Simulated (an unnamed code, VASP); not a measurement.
**Two plane-wave programs on Sb**

File INCAR:

```
PREC = Accurate
ENCUT = 400
EDIFF = 1E-8
ISMEAR = -1
SIGMA = 0.03
LREAL = F
LASPH = T
NELM = 120
ALGO = Normal
ISIF = 2
LWAVE = F
LCHARG = F
GGA = CA
LEFG = T
NBANDS = 22
GGA_COMPAT = F
```

KPOINTS

```
Automatic mesh
0
Gamma
  12 12 12
```

The input POSCAR:

```
Sb
1.0
    2.1506003320      1.2416496806      3.6691200000
   -2.1506003320      1.2416496806      3.6691200000
    0.0000000000     -2.4832993611      3.6691200000
Sb
2
Direct
    0.2336400000      0.2336400000      0.2336400000
    0.7663600000      0.7663600000      0.7663600000
```

Input for the unnamed code:

```yaml
crystal:
  lattice:
    - [2.150600332, 1.2416496806, 3.66912]
    - [-2.150600332, 1.2416496806, 3.66912]
    - [0.0, -2.4832993611, 3.66912]
  atoms:
    - { symbol: Sb, position: [0.23364, 0.23364, 0.23364] }
    - { symbol: Sb, position: [0.76636, 0.76636, 0.76636] }
kpoints:
  mp_grid: { grid: [12, 12, 12] }
scf:
  occupations: { method: fermi_dirac, width: 0.03 }
hamiltonian:
  xc: lda
  pseudopotentials: { kind: paw }
output:
  forces: true
  stress: true
  eigenvalues: true
  efg: { contact_densities: true }
```

Change from the starting cell: zz strain of -2 %, PAW files.

Alike in both runs: task electric field gradients; functional LDA; k mesh 12 × 12 × 12; occupations fermi-dirac, width 0.03 eV; no spin polarisation.

|  | VASP | unnamed code |
| --- | --- | --- |
| version | VASP 6.6.1 | unnamed code |
| potentials or method | VASP PAW LDA potentials, release 64 (Sb_d_GW) | PAW with the unnamed code's default frozen-core files, scalar-relativistic |
| plane-wave cutoff (eV) | 400 | 420 |
| valence electrons in the cell | 30 | 30 |

VASP gave:

```
rms of the force components (eV/Å)                   : 0.124
size of Vzz on the site where it differs most (V/Å²) : 52.6
```

Q: Which values does the unnamed code return?

A: rms of the force components (eV/Å): 0.117; size of Vzz on the site where it differs most (V/Å²): 53.3.

LDA's correlation is that of Perdew and Zunger in VASP and of Perdew and Wang (1992) in the unnamed code. Atom by atom the forces differ by 0.007 eV/Å (rms over components).

Neither program's run includes spin-orbit coupling.

Time and hardware:

- unnamed code: 11 s of wall time on 1 thread of an Arm Neoverse V1, started by `dft run input.yaml --threads 1 --pin off --max-ram 3072MiB --backend cpu --events-out ev --progress --plain --runs-dir out`.

Each time is that of a single run on a host shared with other jobs, which can slow it. A run may also have computed things that aren't shown. The unnamed code was a development build.
